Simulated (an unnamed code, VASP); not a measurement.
NaAl3 in VASP and in the unnamed code

The input INCAR:

```
PREC = Accurate ; ENCUT = 500
EDIFF = 1E-6 ; ISMEAR = 0
SIGMA = 0.3 ; LREAL = False
LASPH = True ; NELM = 120
ALGO = Normal ; ISIF = 2
LWAVE = False ; LCHARG = False
GGA = PE ; IVDW = 12
NBANDS = 16 ; GGA_COMPAT = False
```

Contents of KPOINTS:

```
regular mesh
0
Gamma
  1 1 1
```

POSCAR

```
NaAl3
1.0
   -2.1877210000      2.1877210000      3.9802060000
    2.1877210000     -2.1877210000      3.9802060000
    2.1877210000      2.1877210000     -3.9802060000
Na Al
1 3
Direct
    0.0084004052     -0.0469754768     -0.0472644027
    0.7456293241      0.2735840938      0.5200148238
    0.2188952607      0.7788328093      0.4099872417
    0.5466429598      0.4772702212      0.0068068620
```

Input for the unnamed code:

```yaml
crystal:
  lattice:
    - [-2.187721, 2.187721, 3.980206]
    - [2.187721, -2.187721, 3.980206]
    - [2.187721, 2.187721, -3.980206]
  atoms:
    - { symbol: Na, position: [0.0084004052, -0.0469754768, -0.0472644027] }
    - { symbol: Al, position: [0.7456293241, 0.2735840938, 0.5200148238] }
    - { symbol: Al, position: [0.2188952607, 0.7788328093, 0.4099872417] }
    - { symbol: Al, position: [0.5466429598, 0.4772702212, 0.006806862] }
basis: {}
kpoints:
  mp_grid: { grid: [1, 1, 1] }
hamiltonian:
  xc: pbe
  dispersion: d3bj
scf:
  occupations: { method: gaussian, width: 0.3 }
  n_extra_bands: 8
  mixing: { algorithm: msr1 }
  initial_density: { chi_scale: 0, normalization: atom }
  max_iter: 58
output:
  forces: true
  stress: true
  eigenvalues: true
```

Alike in both runs: task single point; functional PBE; dispersion D3(BJ); k mesh 1 × 1 × 1; occupations gaussian, width 0.3 eV; no spin polarisation.

```csv
,VASP,unnamed code
version,VASP 6.6.1,unnamed code
potentials or method,"VASP PAW PBE potentials, release 64 (Na_pv, Al)","scalar-relativistic, plane waves, PAW"
plane-wave cutoff (eV),500,420
valence electrons in the cell,16,18
```

VASP gave:

```
gap on the k mesh at the Fermi level (eV)                     : 0.29
least direct gap on the mesh (eV)                             : 0.29
pressure (GPa)                                                : 18.5
traceless stress, the component that is largest in VASP (GPa) : 39.61
rms of the force components (eV/Å)                            : 0.747
```

Q: Which values does the unnamed code return?

A: gap on the k mesh at the Fermi level (eV): 0.29; least direct gap on the mesh (eV): 0.29; pressure (GPa): 18.5; traceless stress, the component that is largest in VASP (GPa): 39.56; rms of the force components (eV/Å): 0.747.

Atom by atom the forces differ by 0.006 eV/Å (rms over components). VASP's potentials hold 16 valence electrons a cell and the unnamed code's 18, so a difference there can come from the potentials and not from the codes.

The k mesh is coarse, so the values compare programs but aren't converged.

Cost of the runs:

- unnamed code: 1.7 s of wall time on 1 thread (processor not recorded), started by `dft run input.yaml --threads 1 --pin off --max-ram 1331MiB --backend cpu --events-out ev --progress --plain --runs-dir out`.

Each time is that of a single run on a shared host, so it is rough. A time includes anything else that the run computed. The unnamed code was a development build. These times show the scale of the cost.
